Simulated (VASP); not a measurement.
# Rh (Fm-3m) in VASP: a series of runs

Rh is run at these levels: r2SCAN+rVV10; tasks: single point.

All numbers are computed with VASP 6.6.1; they aren't measurements. Logs are shortened: lines on timing, memory, paths and dates and some standing lists are left out, and cuts for length are marked.

## Step 1: The cell of the first run

The structure is cubic, space group Fm-3m (No. 225). The conventional cell has a = 3.787 Å, b = 3.787 Å, c = 3.787 Å, α = 90.00°, β = 90.00°, γ = 90.00°. Within 3.5 Å of Rh (site symmetry m-3m) lie 12 Rh at 2.68 Å.

## Step 2: Single point, r2SCAN+rVV10

Contents of POSCAR:

```
Rh
1.0
    0.0000000000      1.8937481736      1.8937481736
    1.8937481736      0.0000000000      1.8937481736
    1.8937481736      1.8937481736      0.0000000000
Rh
1
Direct
    0.0000000000      0.0000000000      0.0000000000
```

Contents of INCAR.step1:

```
  PREC = Accurate
  ENCUT = 550
  ISMEAR = 0
  SIGMA = 0.1
  LREAL = F
  LASPH = T
  NELM = 120
  NBANDS = 14
  GGA = PE
  ALGO = Normal
  EDIFF = 1E-5
  LWAVE = T
  LCHARG = F
  GGA_COMPAT = F
```

Contents of INCAR.step2:

```
  PREC = Accurate
  ENCUT = 550
  EDIFF = 1E-6
  ISMEAR = 0
  SIGMA = 0.1
  LREAL = F
  LASPH = T
  NELM = 120
  ALGO = Normal
  ISIF = 2
  LWAVE = F
  LCHARG = F
  METAGGA = R2SCAN
  LMIXTAU = T
  LUSE_VDW = T
  IVDW_NL = 2
  BPARAM = 11.95
  CPARAM = 0.0093
  NBANDS = 14
  ISTART = 1
  GGA_COMPAT = F
```

Contents of KPOINTS:

```
Automatic mesh
0
Gamma
  18 18 18
```

Potentials or basis: VASP PAW PBE potentials, release 64 (Rh_pv).

Command:

```
$ cat potpaw_PBE.64/Rh_pv/POTCAR > POTCAR
$ cp INCAR.step1 INCAR
$ mpirun -np 1 vasp_std > vasp.out
$ cp INCAR.step2 INCAR
$ mpirun -np 1 vasp_std > vasp.out
```

OUTCAR:

```text
PREC = Accurate
   ENCUT = 550
   EDIFF = 1E-6
   ISMEAR = 0
   LREAL = F
   LASPH = T
   NELM = 120
   ISIF = 2
   METAGGA = R2SCAN
   IVDW_NL = 2
   BPARAM = 11.95
   ISTART = 1

 ion  position               nearest neighbor table
   1  0.000  0.000  0.000-

  LATTYP: Found a face centered cubic cell.
 ALAT       =     3.7874963472

  Lattice vectors:

 A1 = (   0.0000000000,   1.8937481736,   1.8937481736)
 A2 = (   1.8937481736,   0.0000000000,   1.8937481736)
 A3 = (   1.8937481736,   1.8937481736,   0.0000000000)

Analysis of symmetry for initial positions (statically):
=====================================================================
 Subroutine PRICEL returns:
 Original cell was already a primitive cell.

 Routine SETGRP: Setting up the symmetry group for a
 face centered cubic supercell.

 Subroutine GETGRP returns: Found 48 space group operations
 (whereof 48 operations were pure point group operations)
 out of a pool of 48 trial point group operations.

The static configuration has the point symmetry O_h .

Analysis of symmetry for dynamics (positions and initial velocities):
=====================================================================
 Subroutine PRICEL returns:
 Original cell was already a primitive cell.

 Routine SETGRP: Setting up the symmetry group for a
 face centered cubic supercell.

 Subroutine GETGRP returns: Found 48 space group operations
 (whereof 48 operations were pure point group operations)
 out of a pool of 48 trial point group operations.

The dynamic configuration has the point symmetry O_h .

 Subroutine INISYM returns: Found 48 space group operations
 (whereof 48 operations are pure point group operations),
 and found     1 'primitive' translations

----------------------------------------------------------------------------------------

                                     Primitive cell

  volume of cell :      13.5830

  direct lattice vectors                    reciprocal lattice vectors
     0.000000000  1.893748174  1.893748174    -0.264026657  0.264026657  0.264026657
     1.893748174  0.000000000  1.893748174     0.264026657 -0.264026657  0.264026657
     1.893748174  1.893748174  0.000000000     0.264026657  0.264026657 -0.264026657

  length of vectors
     2.678164351  2.678164351  2.678164351     0.457307585  0.457307585  0.457307585

[... 79 lines left out ...]
   LREAL  =      F    real-space projection
   EDIFFG = 0.1E-04   stopping-criterion for IOM
   NSW    =      0    number of steps for IOM
   IBRION =     -1    ionic relax: 0-MD 1-quasi-New 2-CG
   NFREE  =      0    steps in history (QN), initial steepest desc. (CG)
   ISIF   =      2    stress and relaxation
   ISYM   =      2    0-nonsym 1-usesym 2-fastsym
   POTIM  = 0.5000    time-step for ionic-motion
   TEBEG  =    0.0;   TEEND  =   0.0 temperature during run
   PSTRESS=    0.0 pullay stress
   NELECT =      15.0000    total number of electrons
   NUPDOWN=      -1.0000    fix difference up-down
   EMIN   =  10.00;   EMAX   =-10.00  energy-range for DOS
   EFERMI =   0.00;   METHOD = LEGACY
   ISMEAR =     0;   SIGMA  =   0.10  broadening in eV -4-tet -1-fermi 0-gaus
   EFERMI_NEDOS =   21; number of points for ismear=-14 and -15
   IALGO  =     38    algorithm
   IMIX   =      4    mixing-type and parameters
     AMIX     =   0.40;   BMIX     =  1.00
     AMIX_MAG =   1.60;   BMIX_MAG =  1.00
  volume/ion in A,a.u.               =      13.58        91.66
  Fermi-wavevector in a.u.,A,eV,Ry     =   1.692153  3.197706 38.958686  2.863383
  Thomas-Fermi vector in A             =   2.773791
   LORBIT       =      0    0 simple, 1 ext, 2 COOP (PROOUT), +10 PAW based schemes
   METAGGA = R2SCAN    functional components
   LHFCALC =     F    Hartree Fock is set to
   AEXX    =    0.0000 exact exchange contribution
   IVDW_NL    =     2    kernel type
   BPARAM     =11.9500
   IVDW    =     0    specifies the selected vdW correction
   LEPSILON=     F    determine dielectric tensor
   LRPA    =     F    only Hartree local field effects (RPA)
 non-spin polarized calculation
 Gauss-broadening in eV      SIGMA  =   0.10
  energy-cutoff  :      550.00
  volume of cell :       13.58
 maximum number of plane-waves:       411
   NGX = 11   NGY = 11   NGZ = 11

 number of electron      15.0000007 magnetization

 Free energy of the ion-electron system (eV)
  ---------------------------------------------------
  ext. energy  EPLUGINS =         0.00000000
  ---------------------------------------------------
  free energy    TOTEN  =       -23.84286171 eV

  energy without entropy =      -23.83624290  energy(sigma->0) =      -23.83955231

 E-fermi :  11.9544     XC(G=0): -15.3305

 val. band max:       11.9531915270   @ k =   0.5000   0.2222   0.1111
 cond. band min:      11.9700812648   @ k =   0.5000   0.3889   0.0000
 fundamental gap:      0.0168897378
 Fermi energy:        11.9544352797

 k-point     1 :       0.0000    0.0000    0.0000
  band No.  band energies     occupation
      1     -35.8661      2.00000
      2     -35.8661      2.00000
      3     -35.8661      2.00000
      4       3.6442      2.00000
      5       8.7095      2.00000
      6       8.7095      2.00000
      7       8.7095      2.00000
      8      10.8555      2.00000
      9      10.8555      2.00000
     10      28.6321      0.00000
     11      29.2836      0.00000
     12      34.4531      0.00000
     13      34.4531      0.00000
     14      34.4531      0.00000
[... 377 lines left out ...]
      1     -36.2632      2.00000
      2     -35.9467      2.00000
      3     -35.9110      2.00000
      4       5.5519      2.00000
      5       8.3639      2.00000
      6       9.1085      2.00000
      7       9.1625      2.00000
      8      10.6718      2.00000
      9      11.3972      2.00000
     10      28.2471      0.00000
     11      29.2849      0.00000
     12      30.4624      0.00000
     13      36.0253      0.00000
     14      37.9678      0.00000

 [... further k-points ...]
[... 5 lines left out ...]
  --------------------------------------------------------------------------------------
  -------------------------------------------------------------------------------------
  Total        0.1325561      0.1325561      0.1325561      0.0000000      0.0000000      0.0000000
  in kB       15.6355676     15.6355676     15.6355676      0.0000000      0.0000000      0.0000000
  external PRESSURE =      15.6355676 kB  Pullay stress =       0.0000000 kB

 VOLUME and BASIS-vectors are now :
 -----------------------------------------------------------------------------
  energy-cutoff  :      550.00
  volume of cell :       13.58
      direct lattice vectors                 reciprocal lattice vectors
     0.000000000  1.893748174  1.893748174    -0.264026657  0.264026657  0.264026657
     1.893748174  0.000000000  1.893748174     0.264026657 -0.264026657  0.264026657
     1.893748174  1.893748174  0.000000000     0.264026657  0.264026657 -0.264026657

 POSITION                                       TOTAL-FORCE (eV/Angst)
 -----------------------------------------------------------------------------------
      0.00000      0.00000      0.00000        -0.000000     -0.000000     -0.000000
 -----------------------------------------------------------------------------------
    total drift:                                0.000000      0.000000      0.000000

  FREE ENERGIE OF THE ION-ELECTRON SYSTEM (eV)
  ---------------------------------------------------
  free  energy   TOTEN  =       -23.8428617136 eV

  energy  without entropy=      -23.8362429016  energy(sigma->0) =      -23.83955231
```

Wall time 2.1 min (1 thread of Intel Xeon 8481C, shared host); peak memory 0.2 GiB.

Results:

```yaml
Free_energy: -23.8429 eV
Pressure: 1.6 GPa
Band_gap_on_the_k_mesh: zero (an odd number of electrons rules out a gap without spin polarisation)
```

Caveat: an empty level that is flat over the whole mesh can mark a ghost state of the potentials, or a narrow d or f band; the PAW data sets were made with another functional, which shifts forces and pressure a little.

## Step 3: Single point, r2SCAN+rVV10 (14.81 Å³/atom)

This run uses another cell than the first one, of 14.81 Å³/atom.

Contents of POSCAR:

```
Rh
1.0
    0.0000000000      1.9489366664      1.9489366664
    1.9489366664      0.0000000000      1.9489366664
    1.9489366664      1.9489366664      0.0000000000
Rh
1
Direct
    0.0000000000      0.0000000000      0.0000000000
```

INCAR.step1 is that of step 2.

INCAR.step2 is that of step 2.

Contents of KPOINTS:

```
regular mesh
0
Gamma
  18 18 18
```

Potentials or basis: VASP PAW PBE potentials, release 64 (Rh_pv).

Command:

```
$ cat potpaw_PBE.64/Rh_pv/POTCAR > POTCAR
$ cp INCAR.step1 INCAR
$ mpirun -np 1 vasp_std > vasp.out
$ cp INCAR.step2 INCAR
$ mpirun -np 1 vasp_std > vasp.out
```

Wall time 3.9 min (1 thread of Intel Xeon 8481C, shared host); peak memory 0.24 GiB.

Results (log left out):

- Free energy: -23.7694 eV
- Pressure: -19.2 GPa
- Band gap on the k mesh: zero (an odd number of electrons rules out a gap without spin polarisation)

Levels at points of the mesh, in eV from the Fermi level:
```csv
k point,band 3,band 4,band 5,band 6,band 7,band 8,band 9,band 10,band 11,band 12
"(0.00, 0.00, 0.00)",-47.66,-7.66,-2.83,-2.83,-2.83,-0.97,-0.97,16.71,17.46,22.03
"(0.50, 0.00, 0.00)",-47.75,-5.74,-2.93,-2.93,0.51,0.51,0.96,8.31,16.25,17.46
"(0.50, 0.50, 0.00)",-47.89,-5.87,-5.53,0.43,0.92,0.92,3.36,11.92,13.52,13.52
```

Caveat: the cell stands under tension; an empty level that is flat over the whole mesh can mark a ghost state of the potentials, or a narrow d or f band; the PAW data sets were made with another functional, which shifts forces and pressure a little.

## Step 4: Single point, r2SCAN+rVV10 (13.18 Å³/atom)

This run uses another cell than the first one, of 13.18 Å³/atom.

Contents of POSCAR:

```
Rh
1.0
    0.0000000000      1.8746180963      1.8746180963
    1.8746180963      0.0000000000      1.8746180963
    1.8746180963      1.8746180963      0.0000000000
Rh
1
Direct
    0.0000000000      0.0000000000      0.0000000000
```

Contents of INCAR.step1:

```
PREC     = Accurate       # precision mode
ENCUT    = 550            # plane-wave cutoff, eV
ISMEAR   = 0              # smearing method
SIGMA    = 0.1            # smearing width, eV
LREAL    = False          # projectors in reciprocal space
LASPH    = True           # aspherical terms in the spheres
NELM     = 120            # most SCF steps
NBANDS   = 14             # bands
GGA      = PE             # functional
ALGO     = Normal         # electronic algorithm
EDIFF    = 1E-5           # SCF threshold, eV
LWAVE    = True           # write WAVECAR
LCHARG   = False          # write CHGCAR
GGA_COMPAT= False
```

Contents of INCAR.step2:

```
PREC     = Accurate       # precision mode
ENCUT    = 550            # plane-wave cutoff, eV
EDIFF    = 1E-6           # SCF threshold, eV
ISMEAR   = 0              # smearing method
SIGMA    = 0.1            # smearing width, eV
LREAL    = False          # projectors in reciprocal space
LASPH    = True           # aspherical terms in the spheres
NELM     = 120            # most SCF steps
ALGO     = Normal         # electronic algorithm
ISIF     = 2              # what is computed and relaxed
LWAVE    = False          # write WAVECAR
LCHARG   = False          # write CHGCAR
METAGGA  = R2SCAN         # meta-GGA
LMIXTAU  = True         
LUSE_VDW = True         
IVDW_NL  = 2            
BPARAM   = 11.95        
CPARAM   = 0.0093       
NBANDS   = 14             # bands
ISTART   = 1            
GGA_COMPAT= False
```

Contents of KPOINTS:

```
Automatic mesh
0
Gamma
  18 18 18
```

Potentials or basis: VASP PAW PBE potentials, release 64 (Rh_pv).

Command:

```
$ cat potpaw_PBE.64/Rh_pv/POTCAR > POTCAR
$ cp INCAR.step1 INCAR
$ mpirun -np 1 vasp_std > vasp.out
$ cp INCAR.step2 INCAR
$ mpirun -np 1 vasp_std > vasp.out
```

OUTCAR:

```text
PREC = Accurate
   ENCUT = 550
   EDIFF = 1E-6
   ISMEAR = 0
   LREAL = False
   LASPH = True
   NELM = 120
   ISIF = 2
   METAGGA = R2SCAN
   IVDW_NL = 2
   BPARAM = 11.95
   ISTART = 1

 ion  position               nearest neighbor table
   1  0.000  0.000  0.000-

  LATTYP: Found a face centered cubic cell.
 ALAT       =     3.7492361926

  Lattice vectors:

 A1 = (   0.0000000000,   1.8746180963,   1.8746180963)
 A2 = (   1.8746180963,   0.0000000000,   1.8746180963)
 A3 = (   1.8746180963,   1.8746180963,   0.0000000000)

Analysis of symmetry for initial positions (statically):
=====================================================================
 Subroutine PRICEL returns:
 Original cell was already a primitive cell.

 Routine SETGRP: Setting up the symmetry group for a
 face centered cubic supercell.

 Subroutine GETGRP returns: Found 48 space group operations
 (whereof 48 operations were pure point group operations)
 out of a pool of 48 trial point group operations.

The static configuration has the point symmetry O_h .

Analysis of symmetry for dynamics (positions and initial velocities):
[... 163 lines left out ...]
 fundamental gap:      0.0184224907
 Fermi energy:        12.5326788351

 k-point     1 :       0.0000    0.0000    0.0000
  band No.  band energies     occupation
      1     -35.3439      2.00000
      2     -35.3439      2.00000
      3     -35.3439      2.00000
      4       3.9870      2.00000
      5       9.1285      2.00000
      6       9.1285      2.00000
      7       9.1285      2.00000
      8      11.3841      2.00000
      9      11.3841      2.00000
     10      29.1778      0.00000
     11      29.8281      0.00000
     12      35.1812      0.00000
     13      35.1812      0.00000
     14      35.1812      0.00000
[... 377 lines left out ...]
      1     -35.7852      2.00000
      2     -35.4331      2.00000
      3     -35.3933      2.00000
      4       5.9227      2.00000
      5       8.7777      2.00000
      6       9.5458      2.00000
      7       9.6011      2.00000
      8      11.1839      2.00000
      9      11.9482      2.00000
     10      29.0418      0.00000
     11      29.8296      0.00000
     12      31.1639      0.00000
     13      36.9776      0.00000
     14      38.9084      0.00000

 [... further k-points ...]
[... 5 lines left out ...]
  --------------------------------------------------------------------------------------
  -------------------------------------------------------------------------------------
  Total        0.9426142      0.9426142      0.9426142     -0.0000000      0.0000000      0.0000000
  in kB      114.6241509    114.6241509    114.6241509     -0.0000000      0.0000000      0.0000000
  external PRESSURE =     114.6241509 kB  Pullay stress =       0.0000000 kB

 VOLUME and BASIS-vectors are now :
 -----------------------------------------------------------------------------
  energy-cutoff  :      550.00
  volume of cell :       13.18
      direct lattice vectors                 reciprocal lattice vectors
     0.000000000  1.874618096  1.874618096    -0.266720993  0.266720993  0.266720993
     1.874618096  0.000000000  1.874618096     0.266720993 -0.266720993  0.266720993
     1.874618096  1.874618096  0.000000000     0.266720993  0.266720993 -0.266720993

 POSITION                                       TOTAL-FORCE (eV/Angst)
 -----------------------------------------------------------------------------------
      0.00000      0.00000      0.00000         0.000000      0.000000      0.000000
 -----------------------------------------------------------------------------------
    total drift:                                0.000000     -0.000000      0.000000

  FREE ENERGIE OF THE ION-ELECTRON SYSTEM (eV)
  ---------------------------------------------------
  free  energy   TOTEN  =       -23.8262612617 eV

  energy  without entropy=      -23.8200014171  energy(sigma->0) =      -23.82313134
```

OSZICAR.step1:

```text
N       E                     dE             d eps       ncg     rms          rms(c)
DAV:   1     0.124569331984E+03    0.12457E+03   -0.89873E+03  5476   0.121E+03
DAV:   2    -0.608395687560E+01   -0.13065E+03   -0.12488E+03  6150   0.353E+02
DAV:   3    -0.769735717708E+01   -0.16134E+01   -0.16110E+01  6336   0.428E+01
DAV:   4    -0.770309163258E+01   -0.57345E-02   -0.57343E-02  6258   0.260E+00
DAV:   5    -0.770314035774E+01   -0.48725E-04   -0.48726E-04  6288   0.211E-01    0.113E+01
DAV:   6    -0.723601719097E+01    0.46712E+00   -0.73068E-01  5706   0.121E+01    0.416E+00
DAV:   7    -0.721529160297E+01    0.20726E-01   -0.22336E-02  6324   0.192E+00    0.182E+00
DAV:   8    -0.721166770865E+01    0.36239E-02   -0.40973E-03  5730   0.873E-01    0.261E-01
DAV:   9    -0.721147211056E+01    0.19560E-03   -0.13754E-04  5796   0.165E-01    0.112E-02
DAV:  10    -0.721147382654E+01   -0.17160E-05   -0.27186E-06  3372   0.217E-02
   1 F= -.72114738E+01 E0= -.72082788E+01  d E =-.639010E-02
```

Run time: 2.3 min. Hardware: 1 thread of Intel Xeon 8481C, shared host; peak memory 0.21 GiB.

What came out:

| Item | Value |
| --- | --- |
| Free energy | -23.8263 eV |
| Pressure | 11.5 GPa |
| Band gap on the k mesh | zero (an odd number of electrons rules out a gap without spin polarisation) |

Caveat: the cell stands under pressure; the PAW data sets were made with another functional, which shifts forces and pressure a little.

## Step 5: Summary

```csv
cell,gap on the mesh (eV),pressure (GPa)
"a = 2.678 Å, angles 60.0°, 1 atom",none,1.6
"a = 2.756 Å, angles 60.0°, 1 atom",none,-19.2
"a = 2.651 Å, angles 60.0°, 1 atom",none,11.5
```

Alike in all rows: task single point; level r2SCAN+rVV10; potentials or basis VASP PAW PBE potentials, release 64 (Rh_pv); no spin polarisation; k mesh 18 × 18 × 18; cutoff (eV) 550; smearing gaussian 0.1 eV.

Caveats: the PAW data sets were made with another functional, which shifts forces and pressure a little; an empty level that is flat over the whole mesh can mark a ghost state of the potentials, or a narrow d or f band (at least some runs); the cell stands under tension (at least some runs); the cell stands under pressure (at least some runs).

Absolute energies hang on the potentials; compare differences alone.

The gap in the log of VASP goes by the Fermi energy; the results here count the filled bands.